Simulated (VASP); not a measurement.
# Y (P6/mmm) in VASP: further runs, part 2 of 2

VASP 6.6.1. The steps go on from the part before.

## (5) Single point, r2SCAN (34.41 Å³/atom)

This run uses another cell than the first one, of 34.41 Å³/atom.

The input, POSCAR:

```
Y
1.0
    5.7599775449      0.0000000000      0.0000000000
   -2.8799887724      4.9882868792      0.0000000000
    0.0000000000      0.0000000000      3.5929557300
Y
3
Direct
    0.0000000000      0.0000000000      0.0000000000
    0.3333333333      0.6666666667      0.5000000000
    0.6666666667      0.3333333333      0.5000000000
```

The input, INCAR.step1:

```
ALGO     = Normal         # electronic algorithm
EDIFF    = 1E-5           # SCF threshold, eV
ENCUT    = 550            # plane-wave cutoff, eV
GGA      = PE             # functional
GGA_COMPAT= F            
ISMEAR   = -1             # smearing method
LASPH    = T              # aspherical terms in the spheres
LCHARG   = F              # write CHGCAR
LREAL    = F              # projectors in reciprocal space
LWAVE    = T              # write WAVECAR
NBANDS   = 24             # bands
NELM     = 120            # most SCF steps
PREC     = Accurate       # precision mode
SIGMA    = 0.1            # smearing width, eV
```

The input, INCAR.step2:

```
ALGO     = Normal         # electronic algorithm
EDIFF    = 1E-6           # SCF threshold, eV
ENCUT    = 550            # plane-wave cutoff, eV
GGA_COMPAT= F            
ISIF     = 2              # what is computed and relaxed
ISMEAR   = -1             # smearing method
ISTART   = 1            
LASPH    = T              # aspherical terms in the spheres
LCHARG   = F              # write CHGCAR
LMIXTAU  = T            
LREAL    = F              # projectors in reciprocal space
LWAVE    = F              # write WAVECAR
METAGGA  = R2SCAN         # meta-GGA
NBANDS   = 24             # bands
NELM     = 120            # most SCF steps
PREC     = Accurate       # precision mode
SIGMA    = 0.1            # smearing width, eV
```

The input, KPOINTS:

```
k-points
0
Gamma
  7 7 10
```

Potentials or basis: VASP PAW PBE potentials, release 64 (Y_sv).

The run is started by

```
cat potpaw_PBE.64/Y_sv/POTCAR > POTCAR
cp INCAR.step1 INCAR
mpirun -np 1 vasp_std > vasp.out
cp INCAR.step2 INCAR
mpirun -np 1 vasp_std > vasp.out
```

OUTCAR:

```text
EDIFF = 1E-6
   ENCUT = 550
   ISIF = 2
   ISMEAR = -1
   ISTART = 1
   LASPH = T
   LREAL = F
   METAGGA = R2SCAN
   NELM = 120
   PREC = Accurate

 ion  position               nearest neighbor table
   1  0.000  0.000  0.000-   2 3.78   3 3.78   2 3.78   3 3.78   3 3.78   3 3.78   2 3.78   2 3.78
                             3 3.78   3 3.78   2 3.78   2 3.78
   2  0.333  0.667  0.500-   3 3.33   3 3.33   3 3.33   1 3.78   1 3.78   1 3.78   1 3.78   1 3.78
                             1 3.78
   3  0.667  0.333  0.500-   2 3.33   2 3.33   2 3.33   1 3.78   1 3.78   1 3.78   1 3.78   1 3.78
                             1 3.78

  LATTYP: Found a hexagonal cell.
 ALAT       =     5.7599775449
 C/A-ratio  =     0.6237794682

  Lattice vectors:

 A1 = (   5.7599775449,   0.0000000000,   0.0000000000)
 A2 = (  -2.8799887724,   4.9882868792,   0.0000000000)
 A3 = (   0.0000000000,   0.0000000000,   3.5929557300)

Analysis of symmetry for initial positions (statically):
=====================================================================
 Subroutine PRICEL returns:
 Original cell was already a primitive cell.

 Routine SETGRP: Setting up the symmetry group for a
 hexagonal supercell.

 Subroutine GETGRP returns: Found 24 space group operations
 (whereof 24 operations were pure point group operations)
 out of a pool of 24 trial point group operations.

The static configuration has the point symmetry D_6h.

Analysis of symmetry for dynamics (positions and initial velocities):
=====================================================================
 Subroutine PRICEL returns:
 Original cell was already a primitive cell.

 Routine SETGRP: Setting up the symmetry group for a
 hexagonal supercell.

 Subroutine GETGRP returns: Found 24 space group operations
 (whereof 24 operations were pure point group operations)
 out of a pool of 24 trial point group operations.

The dynamic configuration has the point symmetry D_6h.

 Subroutine INISYM returns: Found 24 space group operations
 (whereof 24 operations are pure point group operations),
 and found     1 'primitive' translations

----------------------------------------------------------------------------------------

                                     Primitive cell

  volume of cell :     103.2343

  direct lattice vectors                    reciprocal lattice vectors
     5.759977545  0.000000000  0.000000000     0.173611788  0.100234812  0.000000000
    -2.879988772  4.988286879  0.000000000     0.000000000  0.200469625  0.000000000
     0.000000000  0.000000000  3.592955730     0.000000000  0.000000000  0.278322383

  length of vectors
     5.759977545  5.759977545  3.592955730     0.200469625  0.200469625  0.278322383

  position of ions in fractional coordinates (direct lattice)
     0.000000000  0.000000000  0.000000000
     0.333333333  0.666666667  0.500000000
     0.666666667  0.333333333  0.500000000

  ion indices of the primitive-cell ions
   primitive index   ion index
                 1           1
                 2           2
                 3           3

----------------------------------------------------------------------------------------

 KPOINTS: k-points

Automatic generation of k-mesh.
 Grid dimensions read from file:
 generate k-points for:    7    7   10

 Generating k-lattice:

  Cartesian coordinates                     Fractional coordinates (reciprocal lattice)
     0.024801684  0.014319259  0.000000000     0.142857143 -0.000000000  0.000000000
     0.000000000  0.028638518  0.000000000     0.000000000  0.142857143  0.000000000
     0.000000000  0.000000000  0.027832238     0.000000000  0.000000000  0.100000000

  Length of vectors
     0.028638518  0.028638518  0.027832238

  Shift w.r.t. Gamma in fractional coordinates (k-lattice)
     0.000000000  0.000000000  0.000000000

 Subroutine IBZKPT returns following result:
 ===========================================

 Found     48 irreducible k-points:

 Following reciprocal coordinates:
            Coordinates               Weight
  0.000000  0.000000  0.000000      1.000000
  0.142857  0.000000  0.000000      6.000000
  0.285714  0.000000  0.000000      6.000000
  0.428571  0.000000  0.000000      6.000000
  0.142857  0.142857  0.000000      6.000000
  0.285714  0.142857  0.000000     12.000000
[... 16 lines left out ...]
  0.428571  0.142857  0.200000     12.000000
  0.285714  0.285714  0.200000     12.000000
 [... further k-points ...]
   k-points           NKPTS =     48   k-points in BZ     NKDIM =     48   number of bands    NBANDS=     24
   number of dos      NEDOS =    301   number of ions     NIONS =      3
   total plane-waves  NPLWV =  64512
   dimension x,y,z NGX =    48 NGY =   48 NGZ =   28
   dimension x,y,z NGXF=    96 NGYF=   96 NGZF=   56
   ions per type =               3
   NGX,Y,Z   is equivalent  to a cutoff of  13.85, 13.85, 12.96 a.u.
   NGXF,Y,Z  is equivalent  to a cutoff of  27.71, 27.71, 25.91 a.u.
 SYSTEM =  unknown system
   PREC   = accura    normal or accurate (medium, high low for compatibility)
   ISTART =      1    job   : 0-new  1-cont  2-samecut
   ICHARG =      0    charge: 1-file 2-atom 10-const
   ISPIN  =      1    spin polarized calculation?
   LNONCOLLINEAR =      F non collinear calculations
   LSORBIT =      F    spin-orbit coupling
   LASPH  =      T    aspherical Exc in radial PAW
   ENCUT  =  550.0 eV  40.42 Ry    6.36 a.u.  11.01 11.01  6.87*2*pi/ulx,y,z
   NELM   =    120;   NELMIN=  2; NELMDL=  0     # of ELM steps
   EDIFF  = 0.1E-05   stopping-criterion for ELM
   LREAL  =      F    real-space projection
   EDIFFG = 0.1E-04   stopping-criterion for IOM
   NSW    =      0    number of steps for IOM
   IBRION =     -1    ionic relax: 0-MD 1-quasi-New 2-CG
   NFREE  =      0    steps in history (QN), initial steepest desc. (CG)
   ISIF   =      2    stress and relaxation
   ISYM   =      2    0-nonsym 1-usesym 2-fastsym
   POTIM  = 0.5000    time-step for ionic-motion
   TEBEG  =    0.0;   TEEND  =   0.0 temperature during run
   PSTRESS=    0.0 pullay stress
   NELECT =      33.0000    total number of electrons
   NUPDOWN=      -1.0000    fix difference up-down
   EMIN   =  10.00;   EMAX   =-10.00  energy-range for DOS
   EFERMI =   0.00;   METHOD = LEGACY
   ISMEAR =    -1;   SIGMA  =   0.10  broadening in eV -4-tet -1-fermi 0-gaus
   EFERMI_NEDOS =   21; number of points for ismear=-14 and -15
   IALGO  =     38    algorithm
   IMIX   =      4    mixing-type and parameters
     AMIX     =   0.40;   BMIX     =  1.00
     AMIX_MAG =   1.60;   BMIX_MAG =  1.00
  volume/ion in A,a.u.               =      34.41       232.22
  Fermi-wavevector in a.u.,A,eV,Ry     =   1.119364  2.115292 17.047779  1.252976
  Thomas-Fermi vector in A             =   2.256003
   LORBIT       =      0    0 simple, 1 ext, 2 COOP (PROOUT), +10 PAW based schemes
   METAGGA = R2SCAN    functional components
   LHFCALC =     F    Hartree Fock is set to
   AEXX    =    0.0000 exact exchange contribution
   IVDW    =     0    specifies the selected vdW correction
   LEPSILON=     F    determine dielectric tensor
   LRPA    =     F    only Hartree local field effects (RPA)
 non-spin polarized calculation
  energy-cutoff  :      550.00
  volume of cell :      103.23
 maximum number of plane-waves:      3050
 NGX is ok and might be reduce to    48

 number of electron      32.9999998 magnetization

 Free energy of the ion-electron system (eV)
  ---------------------------------------------------
  ext. energy  EPLUGINS =         0.00000000
  ---------------------------------------------------
  free energy    TOTEN  =       -60.74039718 eV

  energy without entropy =      -60.55637821  energy(sigma->0) =      -60.64838769

 E-fermi :   2.7679     XC(G=0):  -9.8715

 val. band max:        2.7498478762   @ k =   0.1429   0.1429   0.0000
 cond. band min:       2.7729852698   @ k =   0.2857   0.0000   0.3000
 fundamental gap:      0.0231373936
 Fermi energy:         2.7679054605

 k-point     1 :       0.0000    0.0000    0.0000
  band No.  band energies     occupation
      1     -41.5839      2.00000
      2     -41.4970      2.00000
      3     -41.4272      2.00000
      4     -21.0828      2.00000
      5     -21.0828      2.00000
      6     -20.8564      2.00000
[... 637 lines left out ...]
     23       5.1621      0.00000
     24       6.2457      0.00000

 [... further k-points ...]

------------------------ aborting loop because EDIFF is reached ----------------------------------------

  FORCE on cell =-STRESS in cart. coord.  units (eV):
  Direction    XX          YY          ZZ          XY          YZ          ZX
  --------------------------------------------------------------------------------------
  -------------------------------------------------------------------------------------
  Total       -0.9107980     -0.9107980     -0.8464104     -0.0000000     -0.0000000      0.0000000
  in kB      -14.1354148    -14.1354148    -13.1361318     -0.0000000     -0.0000000      0.0000000
  external PRESSURE =     -13.8023205 kB  Pullay stress =       0.0000000 kB

 VOLUME and BASIS-vectors are now :
 -----------------------------------------------------------------------------
  energy-cutoff  :      550.00
  volume of cell :      103.23
      direct lattice vectors                 reciprocal lattice vectors
     5.759977545  0.000000000  0.000000000     0.173611788  0.100234812  0.000000000
    -2.879988772  4.988286879  0.000000000     0.000000000  0.200469625  0.000000000
     0.000000000  0.000000000  3.592955730     0.000000000  0.000000000  0.278322383

 POSITION                                       TOTAL-FORCE (eV/Angst)
 -----------------------------------------------------------------------------------
      0.00000      0.00000      0.00000         0.000000      0.000000     -0.000000
     -0.00000      3.32552      1.79648        -0.000000      0.000000      0.000000
      2.87999      1.66276      1.79648         0.000000      0.000000     -0.000000
 -----------------------------------------------------------------------------------
    total drift:                               -0.000000      0.000000     -0.000000

  FREE ENERGIE OF THE ION-ELECTRON SYSTEM (eV)
  ---------------------------------------------------
  free  energy   TOTEN  =       -60.7403971785 eV

  energy  without entropy=      -60.5563782088  energy(sigma->0) =      -60.64838769
```

Run time: 11 min. Hardware: 1 thread of Oxide Virtual Turin-like, shared host; peak memory 0.3 GiB.

Results:

* Free energy: -60.7404 eV
* Pressure: -1.4 GPa
* Band gap on the k mesh: zero (an odd number of electrons rules out a gap without spin polarisation)

Stress tensor (GPa, compression positive):
```
-1.41  0.00  0.00
 0.00 -1.41  0.00
 0.00  0.00 -1.31
```

Caveat: the PAW data sets were made with another functional, which shifts forces and pressure a little.

## (6) Overview

| cell | gap on the mesh (eV) | pressure (GPa) |
| --- | --- | --- |
| a = 5.529, b = 5.529, c = 3.449 Å, angles 90.0, 90.0, 120.0°, 3 atoms | none | 3.8 |
| a = 5.608, b = 5.608, c = 3.498 Å, angles 90.0, 90.0, 120.0°, 3 atoms | none | 1.8 |
| a = 5.685, b = 5.685, c = 3.546 Å, angles 90.0, 90.0, 120.0°, 3 atoms | none | 0.1 |
| a = 5.760, b = 5.760, c = 3.593 Å, angles 90.0, 90.0, 120.0°, 3 atoms | none | -1.4 |

Alike in all rows: task single point; level r2SCAN; potentials or basis VASP PAW PBE potentials, release 64 (Y_sv); no spin polarisation; k mesh 7 × 7 × 10; cutoff (eV) 550; smearing fermi-dirac 0.1 eV.

Caveats: the PAW data sets were made with another functional, which shifts forces and pressure a little; the cell stands under pressure (at least some runs).

Absolute energies hang on the potentials; compare differences alone.

The gap in the log of VASP goes by the Fermi energy; the results here count the filled bands.